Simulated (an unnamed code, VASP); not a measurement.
**Co3Sn2: VASP beside the unnamed code**

```
Co Sn
1.0
     4.16347    0.00000    0.00000
    -2.08174    3.60567    0.00000
     0.00000    0.00000    4.99789
Co Sn
3 2
Direct
  0.00000 0.00000 0.74590
  0.00000 0.00000 0.25410
  0.66667 0.33333 0.00000
  0.66667 0.33333 0.50000
  0.33333 0.66667 0.00000
```

Alike in both runs: functional PBEsol; k mesh 6 × 6 × 4; occupations gaussian, width 0.1 eV; collinear spin.

The unnamed code relaxed the structure, and its values are those at the end. VASP's run is a single point on that final structure, the one shown.

|  | VASP | unnamed code |
| --- | --- | --- |
| version | VASP 6.6.1 | unnamed code |
| potentials or method | VASP PAW PBE potentials, release 64 (Co, Sn_d) | scalar-relativistic, plane waves, PAW |
| plane-wave cutoff (eV) | 520 | 420 |
| valence electrons in the cell | 55 | 79 |

```csv
,VASP,unnamed code,unnamed code less VASP
gap on the k mesh at the Fermi level (eV),none,none,-
pressure (GPa),-0.2,0.0,+0.14
rms of the force components (eV/Å),0.005,0.004,-0.0012
net moment per atom (μB),0.48,0.49,+0.009
size of the moment on the site where the two differ most (μB),0.05,0.02,-0.027
```

VASP's potentials were made for PBE, not for PBEsol. Site moments also hang on the region over which each program counts them. A gap of «none» marks a metal or a gap that the smearing closes. With one functional, cell and mesh, what is left measures potentials, basis and numerics. VASP's potentials hold 55 valence electrons a cell and the unnamed code's 79, so a difference there can come from the potentials and not from the codes.

Run times:

|  | VASP | unnamed code |
| --- | --- | --- |
| wall time | not given | 203 s |
| run on | 1 core | 1 thread |
| processor | Intel Xeon Platinum 8259CL (Skylake/Cascade Lake) | Intel Xeon at 2.5 GHz (Skylake/Cascade Lake) |
| launch command | `mpirun -np 1 vasp_std > vasp.out` | `dft run input.yaml --threads 1 --pin off --max-ram 2560MiB --backend cpu --events-out ev --progress --plain --runs-dir out` |

Each run was timed once on a host shared with other jobs, which can slow it. The unnamed code's time covers its whole relaxation, of 5 steps. The unnamed code was a development build. These times show the scale of the cost.
